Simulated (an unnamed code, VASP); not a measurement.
# One calculation of SnSe2, two programs

```
Sn Se
1.0
     3.69183    0.00000    0.00000
    -1.84591    3.19722    0.00000
     0.00000    0.00000    6.53960
Sn Se
1 2
Direct
  0.00000 0.00000 0.00000
  0.33333 0.66667 0.25000
  0.66667 0.33333 0.75000
```

Alike in both runs: task single point; functional r2SCAN; k mesh 12 × 12 × 6; occupations gaussian, width 0.05 eV; no spin polarisation.

|  | VASP | unnamed code |
| --- | --- | --- |
| version | VASP 6.6.1 | unnamed code |
| potentials or method | VASP PAW PBE potentials, release 64 (Sn_d, Se) | scalar-relativistic, plane waves, PAW |
| plane-wave cutoff (eV) | 520 | 500 |
| valence electrons in the cell | 26 | 46 |

The unnamed code gave:

```
gap on the k mesh at the Fermi level (eV)                     : 0.68
least direct gap on the mesh (eV)                             : 1.36
pressure (GPa)                                                : 3.6
traceless stress, the component that is largest in VASP (GPa) : -4.23
rms of the force components (eV/Å)                            : 0.088
```

Q: Estimate VASP's values.

A: gap on the k mesh at the Fermi level (eV): 0.68; least direct gap on the mesh (eV): 1.36; pressure (GPa): 3.6; traceless stress, the component that is largest in VASP (GPa): -4.23; rms of the force components (eV/Å): 0.080.

VASP's potentials were made for PBE, not for r2SCAN. Atom by atom the forces differ by 0.007 eV/Å (rms over components). With one functional, cell and mesh, what is left measures potentials, basis and numerics. VASP's potentials hold 26 valence electrons a cell and the unnamed code's 46, so a difference there can come from the potentials and not from the codes.

Time and hardware:

- unnamed code: 10 s of wall time on 1 thread of an Intel Xeon 6975P-C (Granite Rapids), started by `dft run input.yaml --threads 1 --pin off --max-ram 2560MiB --backend cpu --events-out ev --progress --plain --runs-dir out`.

Each time is that of a single run on a shared host, so it is rough. A time includes anything else that the run computed. The unnamed code was a development build. These times show the scale of the cost.
